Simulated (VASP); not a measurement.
Here is a VASP 6.6.1 calculation.

File INCAR:

```
PREC = Accurate ; ENCUT = 400
EDIFF = 1E-6 ; ISMEAR = 0
SIGMA = 0.03 ; LREAL = F
LASPH = T ; NELM = 120
ALGO = Normal ; ISIF = 2
LWAVE = F ; LCHARG = F
GGA = PE ; NBANDS = 96
GGA_COMPAT = F
```

File KPOINTS:

```
Automatic mesh
0
Gamma
  9 9 1
```

File POSCAR:

```
CdTe
1.0
    4.6803000189      0.0000000000      0.0000000000
   -2.3401499585      4.0532586614      0.0000000000
    0.0000000000      0.0000000000     34.3930366853
Cd Te
9 9
Direct
    0.0000000000      0.0000000000      0.0000000000
    0.3333330000      0.6666670000      0.1111111308
    0.6666670000      0.3333330000      0.2222222321
    0.0000000000      0.0000000000      0.3333333629
    0.3333330000      0.6666670000      0.4444444938
    0.6666670000      0.3333330000      0.5555556246
    0.0000000000      0.0000000000      0.6666667259
    0.3333330000      0.6666670000      0.7777778567
    0.6666670000      0.3333330000      0.8888889876
    0.0000000000      0.0000000000      0.0833333555
    0.3333330000      0.6666670000      0.1944444568
    0.6666670000      0.3333330000      0.3055555876
    0.0000000000      0.0000000000      0.4166667185
    0.3333330000      0.6666670000      0.5277778493
    0.6666670000      0.3333330000      0.6388889506
    0.0000000000      0.0000000000      0.7500000814
    0.3333330000      0.6666670000      0.8611112123
    0.6666670000      0.3333330000      0.9722223431
```

Potentials or basis: VASP PAW PBE potentials, release 64 (Cd, Te).

Launch:

```bash
$ cat potpaw_PBE.64/Cd/POTCAR potpaw_PBE.64/Te/POTCAR > POTCAR
$ mpirun -np 1 vasp_std > vasp.out
```

(1) What does it give for the band gap on the k mesh?

(2) Estimate the pressure.

Answers

(1) 0.58 eV.

(2) -0.2 GPa.

Caveat: spin-orbit coupling is left out, which moves the levels of the heavy elements.

Cost: the PBE single point behind this (18 atoms in its input) needed 9.8 min (wall time) on one MPI rank of Intel Xeon Platinum 8559C (Emerald Rapids). The host was shared with other jobs, which can slow a run.
